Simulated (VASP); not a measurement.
# Al in VASP: single point with LDA

Aim: the single point of Al with LDA.

Everything below comes from runs of VASP 6.6.1. Logs are shortened: lines on timing, memory, paths and dates and some standing lists are left out, and cuts for length are marked.

### 1 The cell of the first run

The cell holds a slab with vacuum, 4 atoms: a = 2.883 Å, b = 2.883 Å, c = 29.128 Å, α = 90.00°, β = 90.00°, γ = 120.00°.

### 2 Single point, LDA

Contents of INCAR:

```
PREC = Accurate ; ENCUT = 400
EDIFF = 1E-6 ; ISMEAR = 1
SIGMA = 0.1 ; LREAL = False
LASPH = True ; NELM = 120
ALGO = Normal ; ISIF = 2
LWAVE = False ; LCHARG = True
LDIPOL = True ; IDIPOL = 3
DIPOL = 0.5 0.5 0.663 ; GGA = CA
LELF = True ; LVHAR = True
LVACPOTAV = True ; NBANDS = 14
GGA_COMPAT = False ; NELMDL = -8
```

Contents of KPOINTS:

```
regular mesh
0
Gamma
  15 15 1
```

Contents of POSCAR:

```
Al
1.0
    1.4417098921      2.4971147830      0.0000000000
   -2.8834197843      0.0000000000      0.0000000000
    0.0000000000      0.0000000000     29.1275404398
Al
4
Direct
    0.6666666667      0.3333333333      0.5467581380
    0.3333333333      0.6666666667      0.6237529332
    0.0000000000      1.0000000000      0.7022487740
    0.6666666667      0.3333333333      0.7805167719
```

Potentials or basis: VASP PAW LDA potentials, release 64 (Al).

Started as:

```
> cat potpaw_LDA.64/Al/POTCAR > POTCAR
> mpirun -np 1 vasp_std > vasp.out
```

OUTCAR:

```text
PREC = Accurate
   ENCUT = 400
   EDIFF = 1E-6
   ISMEAR = 1
   LREAL = False
   LASPH = True
   NELM = 120
   ISIF = 2
   GGA = CA
   NELMDL = -8

 ion  position               nearest neighbor table
   1  0.667  0.333  0.547-   2 2.79   2 2.79   2 2.79
   2  0.333  0.667  0.624-   1 2.79   1 2.79   1 2.79   3 2.83   3 2.83   3 2.83
   3  0.000  0.000  0.702-   4 2.82   4 2.82   4 2.82   2 2.83   2 2.83   2 2.83
   4  0.667  0.333  0.781-   3 2.82   3 2.82   3 2.82

  LATTYP: Found a hexagonal cell.
 ALAT       =     2.8834197843
 C/A-ratio  =    10.1017342665

  Lattice vectors:

 A1 = (   1.4417098921,   2.4971147830,   0.0000000000)
 A2 = (  -2.8834197843,   0.0000000000,   0.0000000000)
 A3 = (   0.0000000000,   0.0000000000,  29.1275404398)

Analysis of symmetry for initial positions (statically):
=====================================================================
 Subroutine PRICEL returns:
 Original cell was already a primitive cell.

 Routine SETGRP: Setting up the symmetry group for a
 hexagonal supercell.

 Subroutine GETGRP returns: Found  6 space group operations
 (whereof  6 operations were pure point group operations)
 out of a pool of 24 trial point group operations.

The static configuration has the point symmetry C_3v.

Analysis of symmetry for dynamics (positions and initial velocities):
=====================================================================
 Subroutine PRICEL returns:
 Original cell was already a primitive cell.

 Routine SETGRP: Setting up the symmetry group for a
 hexagonal supercell.

 Subroutine GETGRP returns: Found  6 space group operations
 (whereof  6 operations were pure point group operations)
 out of a pool of 24 trial point group operations.

The dynamic configuration has the point symmetry C_3v.

 Subroutine INISYM returns: Found  6 space group operations
 (whereof  6 operations are pure point group operations),
 and found     1 'primitive' translations

----------------------------------------------------------------------------------------

                                     Primitive cell

  volume of cell :     209.7250

  direct lattice vectors                    reciprocal lattice vectors
     1.441709892  2.497114783  0.000000000     0.000000000  0.400462168  0.000000000
    -2.883419784  0.000000000  0.000000000    -0.346810411  0.200231084  0.000000000
     0.000000000  0.000000000 29.127540440     0.000000000  0.000000000  0.034331769

  length of vectors
     2.883419784  2.883419784 29.127540440     0.400462168  0.400462168  0.034331769

  position of ions in fractional coordinates (direct lattice)
     0.666666667  0.333333333  0.546758138
     0.333333333  0.666666667  0.623752933
     0.000000000  0.000000000  0.702248774
     0.666666667  0.333333333  0.780516772
[... 98 lines left out ...]
     AMIX     =   0.40;   BMIX     =  1.00
     AMIX_MAG =   1.60;   BMIX_MAG =  1.00
  volume/ion in A,a.u.               =      52.43       353.82
  Fermi-wavevector in a.u.,A,eV,Ry     =   0.630839  1.192113  5.414545  0.397958
  Thomas-Fermi vector in A             =   1.693609
   LORBIT       =      0    0 simple, 1 ext, 2 COOP (PROOUT), +10 PAW based schemes
   GGA     = CA    functional components
   LHFCALC =     F    Hartree Fock is set to
   AEXX    =    0.0000 exact exchange contribution
   IVDW    =     0    specifies the selected vdW correction
   LEPSILON=     F    determine dielectric tensor
   LRPA    =     F    only Hartree local field effects (RPA)
 non-spin polarized calculation
 Methfessel and Paxton  Order N= 1 SIGMA  =   0.10
  energy-cutoff  :      400.00
  volume of cell :      209.72
 maximum number of plane-waves:      3863
 NGX is ok and might be reduce to    20

 dipolmoment           0.000000      0.000000      0.000019 electrons x Angstroem

 number of electron      12.0000000 magnetization

 dipolmoment           0.000000      0.000000     -0.000598 electrons x Angstroem

 Free energy of the ion-electron system (eV)
  ---------------------------------------------------
  ext. energy  EPLUGINS =         0.00000000
  ---------------------------------------------------
  free energy    TOTEN  =       -15.80698690 eV

  energy without entropy =      -15.80381287  energy(sigma->0) =      -15.80592889

 E-fermi :  -0.3526     XC(G=0):  -3.9215

 val. band max:       -0.3640397189   @ k =   0.3333   0.2000   0.0000
 cond. band min:      -0.3262892765   @ k =   0.2667   0.2000   0.0000
 fundamental gap:      0.0377504423
 Fermi energy:        -0.3525974704

 k-point     1 :       0.0000    0.0000    0.0000
  band No.  band energies     occupation
      1     -11.1565      2.00000
      2     -10.0867      2.00000
      3      -8.3177      2.00000
      4      -5.9846      2.00000
      5      -3.5526      2.00000
      6      -0.5777      2.00654
      7       1.9489      0.00000
      8       3.3422      0.00000
      9       3.7563      0.00000
     10       4.3828      0.00000
     11       4.4496      0.00000
     12       5.7931      0.00000
     13       5.8358      0.00000
     14       7.6953      0.00000
[... 377 lines left out ...]
      1      -4.7197      2.00000
      2      -4.6721      2.00000
      3      -3.7057      2.00000
      4      -3.6810      2.00000
      5      -2.1985      2.00000
      6      -1.6349      2.00000
      7      -0.3853      1.52173
      8       0.0492     -0.00000
      9       0.7153     -0.00000
     10       1.1464     -0.00000
     11       2.4215      0.00000
     12       2.7133      0.00000
     13       2.9268      0.00000
     14       4.7477      0.00000

 [... further k-points ...]
[... 5 lines left out ...]
  --------------------------------------------------------------------------------------
  -------------------------------------------------------------------------------------
  Total       -2.4029808     -2.4029808     -0.3607132      0.0000000     -0.0000000     -0.0000000
  in kB      -18.3573795    -18.3573795     -2.7556395      0.0000000     -0.0000000     -0.0000000
  external PRESSURE =     -13.1567995 kB  Pullay stress =       0.0000000 kB

 VOLUME and BASIS-vectors are now :
 -----------------------------------------------------------------------------
  energy-cutoff  :      400.00
  volume of cell :      209.72
      direct lattice vectors                 reciprocal lattice vectors
     1.441709892  2.497114783  0.000000000     0.000000000  0.400462168  0.000000000
    -2.883419784  0.000000000  0.000000000    -0.346810411  0.200231084  0.000000000
     0.000000000  0.000000000 29.127540440     0.000000000  0.000000000  0.034331769

 POSITION                                       TOTAL-FORCE (eV/Angst)
 -----------------------------------------------------------------------------------
      0.00000      1.66474     15.92572         0.000000     -0.000000     -0.065474
     -1.44171      0.83237     18.16839        -0.000000      0.000000      0.237992
      0.00000      0.00000     20.45478         0.000000      0.000000     -0.125194
      0.00000      1.66474     22.73453        -0.000000     -0.000000     -0.047324
 -----------------------------------------------------------------------------------
    total drift:                                0.000000      0.000000      0.000014

  FREE ENERGIE OF THE ION-ELECTRON SYSTEM (eV)
  ---------------------------------------------------
  free  energy   TOTEN  =       -15.8069868984 eV

  energy  without entropy=      -15.8038128694  energy(sigma->0) =      -15.80592889

 vacuum level on the upper side and lower side of the slab         3.800         3.815
```

stdout:

```text
POSCAR found type information on POSCAR Al
 POSCAR found :  1 types and       4 ions
 scaLAPACK will be used
 LDA part: xc-table for (Slater(with rela. corr.)+CA(PZ))
 , standard interpolation
 POSCAR, INCAR and KPOINTS ok, starting setup
 FFT: planning ... GRIDC
 FFT: planning ... GRID_SOFT
 FFT: planning ... GRID
 WAVECAR not read
 entering main loop
 -----------------------------------------------------------------------------
|                                                                             |
|           W    W    AA    RRRRR   N    N  II  N    N   GGGG   !!!           |
|           W    W   A  A   R    R  NN   N  II  NN   N  G    G  !!!           |
|           W    W  A    A  R    R  N N  N  II  N N  N  G       !!!           |
|           W WW W  AAAAAA  RRRRR   N  N N  II  N  N N  G  GGG   !            |
|           WW  WW  A    A  R   R   N   NN  II  N   NN  G    G                |
|           W    W  A    A  R    R  N    N  II  N    N   GGGG   !!!           |
|                                                                             |
|     Did not find any points to average over, which means that no vacuum     |
|     field-free region was found. Please increase the size of  your cell     |
|     in the dimension of the dipole correction to obtain accurate            |
|     workfunction values.                                                    |
|                                                                             |
 -----------------------------------------------------------------------------
```

It took 70 s on 1 thread of Intel Xeon 8481C, shared host; peak memory 0.22 GiB.

What came out:

| Property | Result |
| --- | --- |
| Free energy | -15.8070 eV |
| Largest force | 0.238 eV/Å |
| Band gap on the k mesh | zero (bands 6 and 7 overlap by 1.93 eV) |

Forces on the atoms (eV/Å):
```
Al   0.000  0.000 -0.065
Al   0.000  0.000  0.238
Al   0.000  0.000 -0.125
Al   0.000  0.000 -0.047
```

The gap in the log of VASP goes by the Fermi energy; the results here count the filled bands.